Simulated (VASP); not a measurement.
Write the native input for VASP 6.6.1 that does the following.

| Item | Value |
| --- | --- |
| Task | single point |
| Functional | PBEsol |
| Potentials or basis | VASP PAW PBE potentials, release 64 (Mn_pv, Sb) |
| Cutoff | 500 eV |
| k mesh | 6 × 6 × 6 |
| Occupations | fermi-dirac, width 0.1 eV |
| Spin | collinear spin, ferromagnetic start |
| Starting moments | [4.0, 0.0] μB |
| Dipole correction | no |
| Further INCAR settings | ALGO = Normal; EDIFF = 1e-06; NBANDS = 20 |

The structure of MnSb lies in POSCAR:

```
MnSb
1.0
    0.0000000000      2.7950160000      2.7950160000
    2.7950160000      0.0000000000      2.7950160000
    2.7950160000      2.7950160000      0.0000000000
Mn Sb
1 1
Direct
    0.0000000000      0.0000000000      0.0000000000
    0.5000000000      0.5000000000      0.5000000000
```

The input as run:

INCAR

```
PREC     = Accurate       # precision mode
ENCUT    = 500            # plane-wave cutoff, eV
EDIFF    = 1E-6           # SCF threshold, eV
ISMEAR   = -1             # smearing method
SIGMA    = 0.1            # smearing width, eV
LREAL    = False          # projectors in reciprocal space
LASPH    = True           # aspherical terms in the spheres
NELM     = 200            # most SCF steps
ALGO     = Normal         # electronic algorithm
ISIF     = 2              # what is computed and relaxed
LWAVE    = False          # write WAVECAR
LCHARG   = False          # write CHGCAR
ISPIN    = 2              # spin polarisation
MAGMOM   = 4 0            # initial moments
LORBIT   = 11             # projections on sites
LMAXMIX  = 4              # l up to which the mixer works
GGA      = PS             # functional
NBANDS   = 20             # bands
GGA_COMPAT= False
```

KPOINTS

```
Automatic mesh
0
Gamma
  6 6 6
```

Potentials or basis: VASP PAW PBE potentials, release 64 (Mn_pv, Sb).

The run is started by

```sh
$ cat potpaw_PBE.64/Mn_pv/POTCAR potpaw_PBE.64/Sb/POTCAR > POTCAR
$ mpirun -np 1 vasp_std > vasp.out
```

Results of the run:

```json
{
 "Pressure": "-4.6 GPa",
 "Net moment": "3.77 μB per cell",
 "Site moments": "Mn +3.71; Sb -0.11 μB",
 "Valence electrons inside the program's atomic spheres": "Mn 11.46; Sb 2.47"
}
```

Caveat: the cell stands under tension; the PAW data sets were made with another functional, which shifts forces and pressure a little; a cell with one magnetic atom can't hold antiferromagnetic order, which such compounds often take.

Wall time 47 s on 1 thread of Intel Xeon 8259CL (shared host), peak memory 0.16 GiB.
